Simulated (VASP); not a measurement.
# Ta2Al5 (P6/mmm) in VASP: further runs

The runs below take Ta2Al5 through relaxation of cell and atoms, with PBE.

Everything below comes from runs of VASP 6.6.1. Logs are shortened: lines on timing, memory, paths and dates and some standing lists are left out, and cuts for length are marked.

## Step 1: The cell of the first run

The structure is hexagonal, space group P6/mmm (No. 191). The conventional cell has a = 4.316 Å, b = 4.316 Å, c = 7.482 Å, α = 90.00°, β = 90.00°, γ = 120.00°. Ta (site symmetry 6mm) has 7 Al at 2.39 to 2.83 Å and 1 Ta at 2.70 Å within 3.2 Å. Al (site symmetry -6m2) has 3 Al at 2.49 Å and 6 Ta at 2.83 Å within 3.3 Å. Al (site symmetry -6m2) has 6 Al at 2.49 Å within 3.3 Å. Al (site symmetry 6/mmm) has 2 Ta at 2.39 Å and 6 Al at 2.49 Å within 3.2 Å.

The cell was generated, and may not be a known phase.

## Step 2: Relaxation of cell and atoms, PBE

INCAR reads:

```
PREC = Accurate
ENCUT = 500
EDIFF = 1E-7
ISMEAR = 0
SIGMA = 0.2
LREAL = F
LASPH = T
NELM = 120
ALGO = Normal
ISIF = 3
LWAVE = F
LCHARG = F
GGA = PE
IBRION = 2
NSW = 36
EDIFFG = -0.08
GGA_COMPAT = F
NELMIN = 4
```

KPOINTS reads:

```
regular mesh
0
Gamma
  4 4 2
```

POSCAR reads:

```
Ta2Al5
1.0
    4.3158207000      0.0000000000      0.0000000000
   -2.1579103500      3.7376103600      0.0000000000
    0.0000000000      0.0000000000      7.4821061400
Ta Al
2 5
Direct
    0.0000000000      0.0000000000      0.8196102000
    0.0000000000      0.0000000000      0.1803898000
    0.3333333300      0.6666666700      0.0000000000
    0.6666666700      0.3333333300      0.0000000000
    0.3333333300      0.6666666700      0.5000000000
    0.6666666700      0.3333333300      0.5000000000
    0.0000000000      0.0000000000      0.5000000000
```

Potentials or basis: VASP PAW PBE potentials, release 64 (Ta_pv, Al).

Started as:

```
$ cat potpaw_PBE.64/Ta_pv/POTCAR potpaw_PBE.64/Al/POTCAR > POTCAR
$ mpirun -np 1 vasp_std > vasp.out
```

OUTCAR:

```text
PREC = Accurate
   ENCUT = 500
   EDIFF = 1E-7
   ISMEAR = 0
   LREAL = F
   LASPH = T
   NELM = 120
   ISIF = 3
   GGA = PE
   IBRION = 2
   NSW = 36
   EDIFFG = -0.08
   NELMIN = 4

 ion  position               nearest neighbor table
   1  0.000  0.000  0.820-   7 2.39   2 2.70   4 2.83   3 2.83   3 2.83   4 2.83   4 2.83   3 2.83
                             6 3.45   5 3.45   6 3.45   5 3.45   6 3.45   5 3.45
   2  0.000  0.000  0.180-   7 2.39   1 2.70   4 2.83   3 2.83   3 2.83   4 2.83   4 2.83   3 2.83
                             6 3.45   5 3.45   6 3.45   5 3.45   6 3.45   5 3.45
   3  0.333  0.667  0.000-   4 2.49   4 2.49   4 2.49   1 2.83   2 2.83   2 2.83   1 2.83   2 2.83
                             1 2.83
   4  0.667  0.333  0.000-   3 2.49   3 2.49   3 2.49   1 2.83   2 2.83   1 2.83   2 2.83   1 2.83
                             2 2.83
   5  0.333  0.667  0.500-   6 2.49   7 2.49   6 2.49   7 2.49   7 2.49   6 2.49   1 3.45   2 3.45
                             1 3.45   2 3.45   1 3.45   2 3.45
   6  0.667  0.333  0.500-   5 2.49   7 2.49   5 2.49   7 2.49   7 2.49   5 2.49   1 3.45   2 3.45
                             2 3.45   1 3.45   2 3.45   1 3.45
   7  0.000  0.000  0.500-   1 2.39   2 2.39   5 2.49   6 2.49   5 2.49   6 2.49   6 2.49   5 2.49

  LATTYP: Found a hexagonal cell.
 ALAT       =     4.3158207000
 C/A-ratio  =     1.7336461962

  Lattice vectors:

 A1 = (   4.3158207000,   0.0000000000,   0.0000000000)
 A2 = (  -2.1579103500,   3.7376103600,   0.0000000000)
 A3 = (   0.0000000000,   0.0000000000,   7.4821061400)

Analysis of symmetry for initial positions (statically):
=====================================================================
 Subroutine PRICEL returns:
 Original cell was already a primitive cell.

 Routine SETGRP: Setting up the symmetry group for a
 hexagonal supercell.

 Subroutine GETGRP returns: Found 24 space group operations
 (whereof 24 operations were pure point group operations)
 out of a pool of 24 trial point group operations.

The static configuration has the point symmetry D_6h.

Analysis of symmetry for dynamics (positions and initial velocities):
=====================================================================
 Subroutine PRICEL returns:
 Original cell was already a primitive cell.

 Routine SETGRP: Setting up the symmetry group for a
 hexagonal supercell.

 Subroutine GETGRP returns: Found 24 space group operations
 (whereof 24 operations were pure point group operations)
 out of a pool of 24 trial point group operations.

The dynamic configuration has the point symmetry D_6h.

 Subroutine INISYM returns: Found 24 space group operations
 (whereof 24 operations are pure point group operations),
 and found     1 'primitive' translations

----------------------------------------------------------------------------------------

                                     Primitive cell

  volume of cell :     120.6928

  direct lattice vectors                    reciprocal lattice vectors
     4.315820700  0.000000000  0.000000000     0.231705641  0.133775314  0.000000000
    -2.157910350  3.737610360  0.000000000     0.000000000  0.267550628  0.000000000
     0.000000000  0.000000000  7.482106140     0.000000000  0.000000000  0.133652207

  length of vectors
     4.315820700  4.315820696  7.482106140     0.267550628  0.267550628  0.133652207

  position of ions in fractional coordinates (direct lattice)
     0.000000000  0.000000000  0.819610200
     0.000000000  0.000000000  0.180389800
     0.333333330  0.666666670  0.000000000
     0.666666670  0.333333330  0.000000000
     0.333333330  0.666666670  0.500000000
     0.666666670  0.333333330  0.500000000
     0.000000000  0.000000000  0.500000000

  ion indices of the primitive-cell ions
   primitive index   ion index
                 1           1
                 2           2
                 3           3
                 4           4
                 5           5
                 6           6
                 7           7

----------------------------------------------------------------------------------------

 KPOINTS: regular mesh

Automatic generation of k-mesh.
 Grid dimensions read from file:
 generate k-points for:    4    4    2

 Generating k-lattice:

  Cartesian coordinates                     Fractional coordinates (reciprocal lattice)
     0.057926410  0.033443829  0.000000000     0.250000000  0.000000000  0.000000000
     0.000000000  0.066887657  0.000000000     0.000000000  0.250000000  0.000000000
     0.000000000  0.000000000  0.066826104     0.000000000  0.000000000  0.500000000

  Length of vectors
     0.066887657  0.066887657  0.066826104

  Shift w.r.t. Gamma in fractional coordinates (k-lattice)
     0.000000000  0.000000000  0.000000000

 Subroutine IBZKPT returns following result:
 ===========================================

 Found      8 irreducible k-points:

 Following reciprocal coordinates:
            Coordinates               Weight
  0.000000  0.000000  0.000000      1.000000
  0.250000  0.000000  0.000000      6.000000
  0.500000  0.000000  0.000000      3.000000
  0.250000  0.250000  0.000000      6.000000
  0.000000  0.000000  0.500000      1.000000
  0.250000  0.000000  0.500000      6.000000
  0.500000  0.000000  0.500000      3.000000
  0.250000  0.250000  0.500000      6.000000
   k-points           NKPTS =      8   k-points in BZ     NKDIM =      8   number of bands    NBANDS=     22
   number of dos      NEDOS =    301   number of ions     NIONS =      7
   total plane-waves  NPLWV =  57344
   dimension x,y,z NGX =    32 NGY =   32 NGZ =   56
   dimension x,y,z NGXF=    64 NGYF=   64 NGZF=  112
   ions per type =               2   5
   NGX,Y,Z   is equivalent  to a cutoff of  12.33, 12.33, 12.44 a.u.
   NGXF,Y,Z  is equivalent  to a cutoff of  24.65, 24.65, 24.89 a.u.
 SYSTEM =  unknown system
   PREC   = accura    normal or accurate (medium, high low for compatibility)
   ISTART =      0    job   : 0-new  1-cont  2-samecut
   ICHARG =      2    charge: 1-file 2-atom 10-const
   ISPIN  =      1    spin polarized calculation?
   LNONCOLLINEAR =      F non collinear calculations
   LSORBIT =      F    spin-orbit coupling
   LASPH  =      T    aspherical Exc in radial PAW
   ENCUT  =  500.0 eV  36.75 Ry    6.06 a.u.   7.87  7.87 13.64*2*pi/ulx,y,z
   NELM   =    120;   NELMIN=  4; NELMDL= -5     # of ELM steps
   EDIFF  = 0.1E-06   stopping-criterion for ELM
   LREAL  =      F    real-space projection
   EDIFFG = -.8E-01   stopping-criterion for IOM
   NSW    =     36    number of steps for IOM
   IBRION =      2    ionic relax: 0-MD 1-quasi-New 2-CG
   NFREE  =      1    steps in history (QN), initial steepest desc. (CG)
   ISIF   =      3    stress and relaxation
   ISYM   =      2    0-nonsym 1-usesym 2-fastsym
   POTIM  = 0.5000    time-step for ionic-motion
   TEBEG  =    0.0;   TEEND  =   0.0 temperature during run
   PSTRESS=    0.0 pullay stress
   NELECT =      37.0000    total number of electrons
   NUPDOWN=      -1.0000    fix difference up-down
   EMIN   =  10.00;   EMAX   =-10.00  energy-range for DOS
   EFERMI =   0.00;   METHOD = LEGACY
   ISMEAR =     0;   SIGMA  =   0.20  broadening in eV -4-tet -1-fermi 0-gaus
   EFERMI_NEDOS =   21; number of points for ismear=-14 and -15
   IALGO  =     38    algorithm
   IMIX   =      4    mixing-type and parameters
     AMIX     =   0.40;   BMIX     =  1.00
     AMIX_MAG =   1.60;   BMIX_MAG =  1.00
  volume/ion in A,a.u.               =      17.24       116.35
  Fermi-wavevector in a.u.,A,eV,Ry     =   1.103862  2.085998 16.578868  1.218512
  Thomas-Fermi vector in A             =   2.240327
   LORBIT       =      0    0 simple, 1 ext, 2 COOP (PROOUT), +10 PAW based schemes
   GGA     = PE    functional components
   LHFCALC =     F    Hartree Fock is set to
   AEXX    =    0.0000 exact exchange contribution
   IVDW    =     0    specifies the selected vdW correction
   LEPSILON=     F    determine dielectric tensor
   LRPA    =     F    only Hartree local field effects (RPA)
 conjugate gradient relaxation of ions
 non-spin polarized calculation
 Gauss-broadening in eV      SIGMA  =   0.20
  energy-cutoff  :      500.00
  volume of cell :      120.69
 maximum number of plane-waves:      3088
 NGX is ok and might be reduce to    32

--------------------------------------- Ionic step        1  -------------------------------------------

 number of electron      37.0000003 magnetization

 Free energy of the ion-electron system (eV)
  ---------------------------------------------------
  ext. energy  EPLUGINS =         0.00000000
  ---------------------------------------------------
  free energy    TOTEN  =       -37.98994233 eV

  energy without entropy =      -37.84951811  energy(sigma->0) =      -37.91973022

------------------------ aborting loop because EDIFF is reached ----------------------------------------

  FORCE on cell =-STRESS in cart. coord.  units (eV):
  Direction    XX          YY          ZZ          XY          YZ          ZX
  --------------------------------------------------------------------------------------
  -------------------------------------------------------------------------------------
  Total        8.8740713      8.8740713     12.5310529     -0.0000000      0.0000000     -0.0000000
  in kB      117.8018780    117.8018778    166.3477238     -0.0000000      0.0000000     -0.0000000
  external PRESSURE =     133.9838265 kB  Pullay stress =       0.0000000 kB
[... 26 lines left out ...]
  energy  without entropy=      -37.8495181146  energy(sigma->0) =      -37.91973022

--------------------------------------- Ionic step        2  -------------------------------------------

 number of electron      37.0000002 magnetization

 E-fermi :   5.1750     XC(G=0):  -9.8856

 val. band max:        5.1609560926   @ k =   0.2500   0.0000   0.5000
 cond. band min:       5.1994800050   @ k =   0.5000   0.0000   0.0000
 fundamental gap:      0.0385239125
 Fermi energy:         5.1750176791

 k-point     1 :       0.0000    0.0000    0.0000
  band No.  band energies     occupation
      1     -29.9090      2.00000
      2     -29.6389      2.00000
      3     -29.6389      2.00000
      4     -29.5317      2.00000
      5     -29.5317      2.00000
      6     -29.0512      2.00000
[... 391 lines left out ...]
  energy  without entropy=      -39.0945148294  energy(sigma->0) =      -39.14830054

--------------------------------------- Ionic step        7  -------------------------------------------

 number of electron      37.0000010 magnetization

 Free energy of the ion-electron system (eV)
  ---------------------------------------------------
  ext. energy  EPLUGINS =         0.00000000
  ---------------------------------------------------
  free energy    TOTEN  =       -39.20489743 eV

  energy without entropy =      -39.10381327  energy(sigma->0) =      -39.15435535

 E-fermi :   5.6195     XC(G=0): -10.0984

 val. band max:        5.5221501360   @ k =   0.5000   0.0000   0.0000
 cond. band min:       5.6283425441   @ k =   0.2500   0.2500   0.0000
 fundamental gap:      0.1061924081
 Fermi energy:         5.6195031731

 k-point     1 :       0.0000    0.0000    0.0000
  band No.  band energies     occupation
      1     -29.4951      2.00000
      2     -28.9998      2.00000
      3     -28.9998      2.00000
      4     -28.8312      2.00000
      5     -28.8312      2.00000
      6     -28.2233      2.00000
[... 223 lines left out ...]
  FREE ENERGIE OF THE ION-ELECTRON SYSTEM (eV)
  ---------------------------------------------------
  free  energy   TOTEN  =       -39.2048974315 eV

  energy  without entropy=      -39.1038132670  energy(sigma->0) =      -39.15435535

 reached required accuracy - stopping structural energy minimisation
```

It took 2.2 min on 1 thread of Intel Xeon 8481C, shared host; peak memory 0.24 GiB.

What came out:

| Property | Result |
| --- | --- |
| Free energy | -39.2049 eV |
| Relaxed volume | 19.94 Å³/atom |
| Relaxed cell | a = 4.515 Å, b = 4.515 Å, c = 7.906 Å, α = 90.00°, β = 90.00°, γ = 120.00° |
| Space group after relaxing (to 0.1 Å) | P6/mmm (No. 191) |
| Energy gained by relaxing | 173.6 meV/atom |
| Ionic steps | 7 |
| Pressure after relaxing | 0.0 GPa |
| Largest force after relaxing | 0.051 eV/Å |
| Band gap on the k mesh | zero (an odd number of electrons rules out a gap without spin polarisation) |

Forces in eV/Å, atoms in the order of the input:
```
Ta   0.000  0.000 -0.051
Ta   0.000  0.000  0.051
Al   0.000  0.000  0.000
Al   0.000  0.000  0.000
Al   0.000  0.000  0.000
Al   0.000  0.000  0.000
Al   0.000  0.000  0.000
```

Stress tensor (GPa, compression positive):
```
 0.04  0.00  0.00
 0.00  0.04  0.00
 0.00  0.00 -0.12
```

Step by step:
```tsv
step	energy change (eV)	largest force (eV/Å)	pressure (GPa)	volume (Å³)
1	0.0000	3.1694	13.40	120.69
2	-1.0389	1.1329	-5.27	147.64
3	-1.1163	1.3498	-2.43	141.09
4	-1.1947	0.6476	1.63	138.04
5	-1.2121	0.0488	0.33	138.91
6	-1.2121	0.0178	0.39	138.87
7	-1.2150	0.0506	-0.02	139.58
```

Final structure:
```
Ta Al
1.0
     4.51491    0.00000    0.00000
    -2.25745    3.91002    0.00000
     0.00000    0.00000    7.90647
Ta Al
2 5
Cartesian
  4.5149 0.0000 6.6675
  0.0000 0.0000 1.2390
  0.0000 2.6067 0.0000
  2.2575 1.3033 0.0000
  0.0000 2.6067 3.9532
  2.2575 1.3033 3.9532
  0.0000 0.0000 3.9532
```

Caveat: the k points lie up to 0.40 Å⁻¹ apart in the final cell, too coarse for converged energies and pressures of a metal; the volume moved by over 15 % at a fixed basis, so the end points are rough; spin-orbit coupling is left out, which moves the levels of the heavy elements; the relaxation stopped at a loose force limit of 0.08 eV/Å, so its end isn't a converged minimum.

## Step 3: Relaxation of cell and atoms, PBE

This run uses another cell than the first one, of 17.85 Å³/atom.

INCAR reads:

```
SYSTEM = Ta2Al5
  PREC = Accurate
  ENCUT = 500
  EDIFF = 1E-7
  ISMEAR = 0
  SIGMA = 0.2
  LREAL = .FALSE.
  LASPH = .TRUE.
  NELM = 120
  ALGO = Normal
  ISIF = 3
  LWAVE = .FALSE.
  LCHARG = .FALSE.
  GGA = PE
  IBRION = 2
  NSW = 36
  EDIFFG = -0.08
  GGA_COMPAT = .FALSE.
  NELMIN = 4
```

KPOINTS reads:

```
Automatic mesh
0
G
  4 4 2
  0 0 0
```

POSCAR reads:

```
Ta2Al5
1.0
    4.3234480500      0.0000000000      0.0000000000
   -2.1617240200      3.7442158400      0.0000000000
    0.0000000000      0.0000000000      7.7205948400
Ta Al
2 5
Direct
    0.3333333300      0.6666666700      0.0000000000
    0.6666666700      0.3333333300      0.0000000000
    0.3333333300      0.6666666700      0.6281874900
    0.3333333300      0.6666666700      0.3718125100
    0.6666666700      0.3333333300      0.3718125100
    0.6666666700      0.3333333300      0.6281874900
    0.0000000000      0.0000000000      0.5000000000
```

Potentials or basis: VASP PAW PBE potentials, release 64 (Ta_pv, Al).

Started as:

```
$ cat potpaw_PBE.64/Ta_pv/POTCAR potpaw_PBE.64/Al/POTCAR > POTCAR
$ mpirun -np 1 vasp_std > vasp.out
```

It took 3.7 min on 1 thread of Intel Xeon 8481C, shared host; peak memory 0.25 GiB.

Results (log left out):

| Quantity | Value |
| --- | --- |
| Free energy | -37.2548 eV |
| Relaxed volume | 20.84 Å³/atom |
| Relaxed cell | a = 4.547 Å, b = 4.547 Å, c = 8.147 Å, α = 90.00°, β = 90.00°, γ = 120.00° |
| Space group after relaxing (to 0.1 Å) | P6/mmm (No. 191) |
| Energy gained by relaxing | 864.6 meV/atom |
| Ionic steps | 9 |
| Pressure after relaxing | 0.1 GPa |
| Largest force after relaxing | 0.058 eV/Å |
| Band gap on the k mesh | zero (an odd number of electrons rules out a gap without spin polarisation) |

Forces in eV/Å, atoms in the order of the input:
```
Ta   0.000  0.000  0.000
Ta   0.000  0.000  0.000
Al   0.000  0.000  0.058
Al   0.000  0.000 -0.058
Al   0.000  0.000 -0.058
Al   0.000  0.000  0.058
Al   0.000  0.000  0.000
```

Stress tensor (GPa, compression positive):
```
0.02 0.00 0.00
0.00 0.02 0.00
0.00 0.00 0.38
```

Step by step:
| step | energy change (eV) | largest force (eV/Å) | pressure (GPa) | volume (Å³) |
| --- | --- | --- | --- | --- |
| 1 | 0.0000 | 9.7560 | 26.76 | 124.98 |
| 2 | -4.1899 | 0.1306 | -10.09 | 186.68 |
| 3 | -5.8113 | 0.4678 | -3.95 | 154.91 |
| 4 | -5.8454 | 0.4630 | -3.31 | 153.74 |
| 5 | -5.8352 | 0.9344 | -1.15 | 149.00 |
| 6 | -5.8583 | 0.6590 | -2.35 | 151.53 |
| 7 | -6.0392 | 0.3067 | -0.03 | 146.13 |
| 8 | -6.0422 | 0.2386 | 0.36 | 145.40 |
| 9 | -6.0521 | 0.0582 | 0.14 | 145.90 |

Final structure:
```
Ta Al
1.0
     4.54737    0.00000    0.00000
    -2.27369    3.93814    0.00000
     0.00000    0.00000    8.14724
Ta Al
2 5
Direct
  0.33333 0.66667 0.00000
  0.66667 0.33333 0.00000
  0.33333 0.66667 0.66794
  0.33333 0.66667 0.33206
  0.66667 0.33333 0.33206
  0.66667 0.33333 0.66794
  0.00000 0.00000 0.50000
```

Levels at points of the mesh, in eV from the Fermi level:
```
           k point  band 14  band 15  band 16  band 17  band 18  band 19  band 20  band 21  band 22
(0.00, 0.00, 0.00)    -1.25    -1.15    -0.72    -0.72     0.60     0.75     0.75     0.95     1.20
(0.50, 0.00, 0.00)    -2.08    -1.84    -1.52    -0.80    -0.51    -0.02     0.72     0.81     1.21
(0.00, 0.00, 0.50)    -0.69    -0.69    -0.51    -0.42     0.15     0.15     0.24     0.24     0.48
(0.50, 0.00, 0.50)    -1.81    -1.75    -1.40    -0.93    -0.76    -0.54    -0.46     0.30     0.64
```

Caveat: the k points lie up to 0.40 Å⁻¹ apart in the final cell, too coarse for converged energies and pressures of a metal; the volume moved by over 15 % at a fixed basis, so the end points are rough; spin-orbit coupling is left out, which moves the levels of the heavy elements; the relaxation stopped at a loose force limit of 0.08 eV/Å, so its end isn't a converged minimum.

The gap in the log of VASP goes by the Fermi energy; the results here count the filled bands.